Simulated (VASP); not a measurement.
# TiB (P6_3mc) in VASP: relaxation of cell and atoms with PBE

Aim: the relaxation of cell and atoms of TiB with PBE.

Everything below comes from runs of VASP 6.6.1. Logs are shortened: lines on timing, memory, paths and dates and some standing lists are left out, and cuts for length are marked.

## (1) The cell of the first run

It takes space group P6_3mc (No. 186, hexagonal). Conventional cell: a = 2.970 Å, b = 2.970 Å, c = 4.850 Å, α = 90.00°, β = 90.00°, γ = 120.00°. Within 2.4 Å of Ti (site symmetry 3m) lie 4 B at 1.82 Å. Within 2.4 Å of B (site symmetry 3m) lie 4 Ti at 1.82 Å.

## (2) Relaxation of cell and atoms, PBE

INCAR

```
  PREC = Accurate
  ENCUT = 500
  EDIFF = 1E-7
  ISMEAR = -1
  SIGMA = 0.05
  LREAL = False
  LASPH = True
  NELM = 120
  ALGO = Normal
  ISIF = 3
  LWAVE = False
  LCHARG = False
  GGA = PE
  IBRION = 2
  NSW = 80
  EDIFFG = -0.03
  GGA_COMPAT = False
  NELMIN = 4
```

KPOINTS

```
Automatic mesh
0
Gamma
  8 8 4
```

POSCAR

```
TiB
1.0
    2.9700000000      0.0000000000      0.0000000000
   -1.4850000000      2.5720954492      0.0000000000
    0.0000000000      0.0000000000      4.8500100000
Ti B
2 2
Direct
    0.3333333333      0.6666666667      0.0000000000
    0.6666666667      0.3333333333      0.5000000000
    0.3333333333      0.6666666667      0.3750000000
    0.6666666667      0.3333333333      0.8750000000
```

Potentials or basis: VASP PAW PBE potentials, release 64 (Ti_sv, B).

Run with:

```bash
$ cat potpaw_PBE.64/Ti_sv/POTCAR potpaw_PBE.64/B/POTCAR > POTCAR
$ mpirun -np 1 vasp_std > vasp.out
```

OUTCAR:

```text
PREC = Accurate
   ENCUT = 500
   EDIFF = 1E-7
   ISMEAR = -1
   LREAL = False
   LASPH = True
   NELM = 120
   ISIF = 3
   GGA = PE
   IBRION = 2
   NSW = 80
   EDIFFG = -0.03
   NELMIN = 4

 ion  position               nearest neighbor table
   1  0.333  0.667  0.000-   4 1.82   4 1.82   4 1.82   3 1.82
   2  0.667  0.333  0.500-   3 1.82   3 1.82   3 1.82   4 1.82
   3  0.333  0.667  0.375-   2 1.82   2 1.82   2 1.82   1 1.82
   4  0.667  0.333  0.875-   1 1.82   1 1.82   1 1.82   2 1.82

  LATTYP: Found a hexagonal cell.
 ALAT       =     2.9700000000
 C/A-ratio  =     1.6330000000

  Lattice vectors:

 A1 = (   2.9700000000,   0.0000000000,   0.0000000000)
 A2 = (  -1.4850000000,   2.5720954492,   0.0000000000)
 A3 = (   0.0000000000,   0.0000000000,   4.8500100000)

Analysis of symmetry for initial positions (statically):
=====================================================================
 Subroutine PRICEL returns:
 Original cell was already a primitive cell.

 Routine SETGRP: Setting up the symmetry group for a
 hexagonal supercell.

 Subroutine GETGRP returns: Found 12 space group operations
 (whereof  6 operations were pure point group operations)
 out of a pool of 24 trial point group operations.

The static configuration has the point symmetry C_3v.
 The point group associated with its full space group is C_6v.

Analysis of symmetry for dynamics (positions and initial velocities):
=====================================================================
 Subroutine PRICEL returns:
 Original cell was already a primitive cell.

 Routine SETGRP: Setting up the symmetry group for a
 hexagonal supercell.

 Subroutine GETGRP returns: Found 12 space group operations
 (whereof  6 operations were pure point group operations)
 out of a pool of 24 trial point group operations.

The dynamic configuration has the point symmetry C_3v.
 The point group associated with its full space group is C_6v.

 Subroutine INISYM returns: Found 12 space group operations
 (whereof  6 operations are pure point group operations),
 and found     1 'primitive' translations

----------------------------------------------------------------------------------------

                                     Primitive cell

  volume of cell :      37.0498

  direct lattice vectors                    reciprocal lattice vectors
     2.970000000  0.000000000  0.000000000     0.336700337  0.194394030  0.000000000
    -1.485000000  2.572095449  0.000000000     0.000000000  0.388788060  0.000000000
     0.000000000  0.000000000  4.850010000     0.000000000  0.000000000  0.206185142

  length of vectors
     2.970000000  2.970000000  4.850010000     0.388788060  0.388788060  0.206185142

  position of ions in fractional coordinates (direct lattice)
     0.333333333  0.666666667  0.000000000
     0.666666667  0.333333333  0.500000000
     0.333333333  0.666666667  0.375000000
     0.666666667  0.333333333  0.875000000

  ion indices of the primitive-cell ions
   primitive index   ion index
                 1           1
                 2           2
                 3           3
                 4           4

----------------------------------------------------------------------------------------

 KPOINTS: Automatic mesh

Automatic generation of k-mesh.
 Grid dimensions read from file:
 generate k-points for:    8    8    4

 Generating k-lattice:

  Cartesian coordinates                     Fractional coordinates (reciprocal lattice)
     0.042087542  0.024299254  0.000000000     0.125000000 -0.000000000  0.000000000
     0.000000000  0.048598508  0.000000000     0.000000000  0.125000000  0.000000000
     0.000000000  0.000000000  0.051546285     0.000000000  0.000000000  0.250000000

  Length of vectors
     0.048598508  0.048598508  0.051546285

  Shift w.r.t. Gamma in fractional coordinates (k-lattice)
     0.000000000  0.000000000  0.000000000

 Subroutine IBZKPT returns following result:
 ===========================================

 Found     30 irreducible k-points:

 Following reciprocal coordinates:
            Coordinates               Weight
  0.000000  0.000000  0.000000      1.000000
  0.125000  0.000000  0.000000      6.000000
  0.250000  0.000000  0.000000      6.000000
  0.375000  0.000000  0.000000      6.000000
  0.500000  0.000000  0.000000      3.000000
  0.125000  0.125000  0.000000      6.000000
[... 16 lines left out ...]
  0.250000  0.000000  0.500000      6.000000
  0.375000  0.000000  0.500000      6.000000
 [... further k-points ...]
   k-points           NKPTS =     30   k-points in BZ     NKDIM =     30   number of bands    NBANDS=     19
   number of dos      NEDOS =    301   number of ions     NIONS =      4
   total plane-waves  NPLWV =  20736
   dimension x,y,z NGX =    24 NGY =   24 NGZ =   36
   dimension x,y,z NGXF=    48 NGYF=   48 NGZF=   72
   ions per type =               2   2
   NGX,Y,Z   is equivalent  to a cutoff of  13.43, 13.43, 12.34 a.u.
   NGXF,Y,Z  is equivalent  to a cutoff of  26.87, 26.87, 24.68 a.u.
 SYSTEM =  unknown system
   PREC   = accura    normal or accurate (medium, high low for compatibility)
   ISTART =      0    job   : 0-new  1-cont  2-samecut
   ICHARG =      2    charge: 1-file 2-atom 10-const
   ISPIN  =      1    spin polarized calculation?
   LNONCOLLINEAR =      F non collinear calculations
   LSORBIT =      F    spin-orbit coupling
   LASPH  =      T    aspherical Exc in radial PAW
   ENCUT  =  500.0 eV  36.75 Ry    6.06 a.u.   5.41  5.41  8.84*2*pi/ulx,y,z
   NELM   =    120;   NELMIN=  4; NELMDL= -5     # of ELM steps
   EDIFF  = 0.1E-06   stopping-criterion for ELM
   LREAL  =      F    real-space projection
   EDIFFG = -.3E-01   stopping-criterion for IOM
   NSW    =     80    number of steps for IOM
   IBRION =      2    ionic relax: 0-MD 1-quasi-New 2-CG
   NFREE  =      1    steps in history (QN), initial steepest desc. (CG)
   ISIF   =      3    stress and relaxation
   ISYM   =      2    0-nonsym 1-usesym 2-fastsym
   POTIM  = 0.5000    time-step for ionic-motion
   TEBEG  =    0.0;   TEEND  =   0.0 temperature during run
   PSTRESS=    0.0 pullay stress
   NELECT =      30.0000    total number of electrons
   NUPDOWN=      -1.0000    fix difference up-down
   EMIN   =  10.00;   EMAX   =-10.00  energy-range for DOS
   EFERMI =   0.00;   METHOD = LEGACY
   ISMEAR =    -1;   SIGMA  =   0.05  broadening in eV -4-tet -1-fermi 0-gaus
   EFERMI_NEDOS =   21; number of points for ismear=-14 and -15
   IALGO  =     38    algorithm
   IMIX   =      4    mixing-type and parameters
     AMIX     =   0.40;   BMIX     =  1.00
     AMIX_MAG =   1.60;   BMIX_MAG =  1.00
  volume/ion in A,a.u.               =       9.26        62.51
  Fermi-wavevector in a.u.,A,eV,Ry     =   1.525878  2.883492 31.678502  2.328304
  Thomas-Fermi vector in A             =   2.633988
   LORBIT       =      0    0 simple, 1 ext, 2 COOP (PROOUT), +10 PAW based schemes
   GGA     = PE    functional components
   LHFCALC =     F    Hartree Fock is set to
   AEXX    =    0.0000 exact exchange contribution
   IVDW    =     0    specifies the selected vdW correction
   LEPSILON=     F    determine dielectric tensor
   LRPA    =     F    only Hartree local field effects (RPA)
 conjugate gradient relaxation of ions
 non-spin polarized calculation
  energy-cutoff  :      500.00
  volume of cell :       37.05
 maximum number of plane-waves:       966
 NGX is ok and might be reduce to    24
   NGX = 11   NGY = 11   NGZ = 17

--------------------------------------- Ionic step        1  -------------------------------------------

 number of electron      30.0000002 magnetization

 Free energy of the ion-electron system (eV)
  ---------------------------------------------------
  ext. energy  EPLUGINS =         0.00000000
  ---------------------------------------------------
  free energy    TOTEN  =       -20.47163497 eV

  energy without entropy =      -20.45548954  energy(sigma->0) =      -20.46356225

------------------------ aborting loop because EDIFF is reached ----------------------------------------

  FORCE on cell =-STRESS in cart. coord.  units (eV):
  Direction    XX          YY          ZZ          XY          YZ          ZX
  --------------------------------------------------------------------------------------
  -------------------------------------------------------------------------------------
  Total       29.3036552     29.3036552     25.9961780     -0.0000000      0.0000000      0.0000000
  in kB     1267.2030629   1267.2030629   1124.1749926     -0.0000000      0.0000000      0.0000000
  external PRESSURE =    1219.5270395 kB  Pullay stress =       0.0000000 kB
[... 23 lines left out ...]
  energy  without entropy=      -20.4554895363  energy(sigma->0) =      -20.46356225

--------------------------------------- Ionic step        2  -------------------------------------------

 number of electron      30.0000006 magnetization

 E-fermi :   2.0655     XC(G=0):  -8.8962

 val. band max:        2.0435459779   @ k =   0.3750   0.0000   0.2500
 cond. band min:       2.1100304244   @ k =   0.5000   0.0000   0.5000
 fundamental gap:      0.0664844466
 Fermi energy:         2.0655302462

 k-point     1 :       0.0000    0.0000    0.0000
  band No.  band energies     occupation
      1     -55.0079      2.00000
      2     -55.0063      2.00000
      3     -31.3000      2.00000
      4     -31.2758      2.00000
      5     -31.2085      2.00000
      6     -31.2085      2.00000
[... 11 lines left out ...]
     18       3.2267      0.00000
     19       3.7354      0.00000
[... 575 lines left out ...]
  FREE ENERGIE OF THE ION-ELECTRON SYSTEM (eV)
  ---------------------------------------------------
  free  energy   TOTEN  =       -26.5972216024 eV

  energy  without entropy=      -26.5741934024  energy(sigma->0) =      -26.58570750

[... ionic steps 4 to 28 ...]

--------------------------------------- Ionic step       29  -------------------------------------------

 number of electron      29.9999995 magnetization

------------------------ aborting loop because EDIFF is reached ----------------------------------------

  FORCE on cell =-STRESS in cart. coord.  units (eV):
  Direction    XX          YY          ZZ          XY          YZ          ZX
  --------------------------------------------------------------------------------------
  -------------------------------------------------------------------------------------
  Total        0.1316521      0.1316521     -0.1061784      0.0000000      0.0000000      0.0000000
  in kB        3.6806957      3.6806957     -2.9685091      0.0000000      0.0000000      0.0000000
  external PRESSURE =       1.4642941 kB  Pullay stress =       0.0000000 kB
[... 61 lines left out ...]
  energy  without entropy=      -28.0243525290  energy(sigma->0) =      -28.04308593

--------------------------------------- Ionic step       31  -------------------------------------------

 number of electron      29.9999993 magnetization

 Free energy of the ion-electron system (eV)
  ---------------------------------------------------
  ext. energy  EPLUGINS =         0.00000000
  ---------------------------------------------------
  free energy    TOTEN  =       -28.06200832 eV

  energy without entropy =      -28.02486798  energy(sigma->0) =      -28.04343815

 E-fermi :   4.8989     XC(G=0): -10.7048

 val. band max:        4.8439477462   @ k =   0.1250   0.1250   0.0000
 cond. band min:       4.9121753477   @ k =   0.2500   0.2500   0.0000
 fundamental gap:      0.0682276015
 Fermi energy:         4.8989115295

 k-point     1 :       0.0000    0.0000    0.0000
  band No.  band energies     occupation
      1     -51.1310      2.00000
      2     -51.0809      2.00000
      3     -27.4551      2.00000
      4     -27.4486      2.00000
      5     -27.4486      2.00000
      6     -27.3510      2.00000
[... 11 lines left out ...]
     18       7.0629      0.00000
     19       8.0196      0.00000
[... 537 lines left out ...]
  FREE ENERGIE OF THE ION-ELECTRON SYSTEM (eV)
  ---------------------------------------------------
  free  energy   TOTEN  =       -28.0620083152 eV

  energy  without entropy=      -28.0248679833  energy(sigma->0) =      -28.04343815

 reached required accuracy - stopping structural energy minimisation
```

Wall time 5.4 min (1 thread of Intel Xeon 8481C, shared host); peak memory 0.17 GiB.

What came out:

| Property | Result |
| --- | --- |
| Free energy | -28.0620 eV |
| Relaxed volume | 14.34 Å³/atom |
| Relaxed cell | a = 3.858 Å, b = 3.858 Å, c = 4.451 Å, α = 90.00°, β = 90.00°, γ = 120.00° |
| Space group after relaxing (to 0.1 Å) | P6_3/mmc (No. 194) |
| Pressure after relaxing | 0.0 GPa |
| Band gap on the k mesh | zero (bands 15 and 16 overlap by 1.35 eV) |

Final structure:
```yaml
crystal:
  lattice:
    - [3.85755, 0.00000, 0.00000]
    - [-1.92878, 3.34074, 0.00000]
    - [0.00000, 0.00000, 4.45115]
  atoms:
    - { symbol: Ti, position: [0.33333, 0.66667, 0.93748] }
    - { symbol: Ti, position: [0.66667, 0.33333, 0.43748] }
    - { symbol: B, position: [0.33333, 0.66667, 0.43752] }
    - { symbol: B, position: [0.66667, 0.33333, 0.93752] }
```

Caveat: the volume moved by over 15 % at a fixed basis, so the end points are rough.

The gap in the log of VASP goes by the Fermi energy; the results here count the filled bands.